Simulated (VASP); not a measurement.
**Zn4SeS3: single point with PBEsol**

Crystal: Zn4SeS3.

```
Zn Se S
1.0
     2.81669    2.81669    0.00000
    -2.81669    2.81669    0.00000
     0.00000    0.00000   10.32514
Zn Se S
4 1 3
Cartesian
  0.0000 0.0000 10.3015
  0.0000 0.0000 5.2915
  0.0000 2.8167 2.7830
  0.0000 2.8167 7.7931
  1.4083 1.4083 1.3797
  1.4083 1.4083 6.5423
  -1.4083 1.4083 4.0377
  -1.4083 1.4083 9.0469
```

```yaml
Program: VASP 6.6.1
Task: single point
Functional: PBEsol
Potentials_or_basis: VASP PAW PBE potentials, release 64 (Zn, Se, S)
Cutoff: 400 eV
k_mesh: 6 × 6 × 2
Occupations: fermi-dirac, width 0.05 eV
Spin: no spin polarisation
```

```
Pressure               : -2.1 GPa
Largest force          : 0.005 eV/Å
Band gap on the k mesh : 1.56 eV
```

Forces in eV/Å, atoms in the order of the input:
```
Zn   0.000  0.000 -0.005
Zn   0.000  0.000  0.001
Zn   0.000  0.000  0.005
Zn   0.000  0.000 -0.001
Se   0.000  0.000  0.000
S    0.000  0.000  0.000
S    0.000  0.000  0.004
S    0.000  0.000 -0.004
```

Stress tensor (GPa, compression positive):
```
-3.06  0.00  0.00
 0.00 -3.06  0.00
 0.00  0.00 -0.05
```

Levels at points of the mesh, in eV from the valence-band top:
```csv
k point,band 32,band 33,band 34,band 35,band 36,band 37,band 38,band 39,band 40,band 41
"(0.00, 0.00, 0.00)",-1.43,-1.43,-0.19,-0.19,0.00,1.56,2.76,3.05,3.66,3.91
"(0.50, 0.00, 0.00)",-1.46,-1.42,-0.82,-0.79,-0.76,2.67,2.81,4.01,4.26,6.02
"(0.50, 0.50, 0.00)",-2.85,-2.38,-2.15,-2.10,-2.10,3.02,3.26,3.96,3.96,5.73
"(0.00, 0.00, 0.50)",-1.17,-0.84,-0.84,-0.48,-0.48,2.80,2.92,3.01,3.08,3.61
"(0.50, 0.00, 0.50)",-1.50,-1.46,-1.46,-1.44,-0.76,3.34,3.41,3.45,3.65,6.04
"(0.50, 0.50, 0.50)",-2.53,-2.53,-2.45,-2.45,-2.42,3.97,4.21,4.25,4.25,4.70
```

It took 3 min on 1 thread of Intel Xeon 8481C (shared host), peak memory 0.27 GiB.

Caveat: the PAW data sets were made with another functional, which shifts forces and pressure a little.
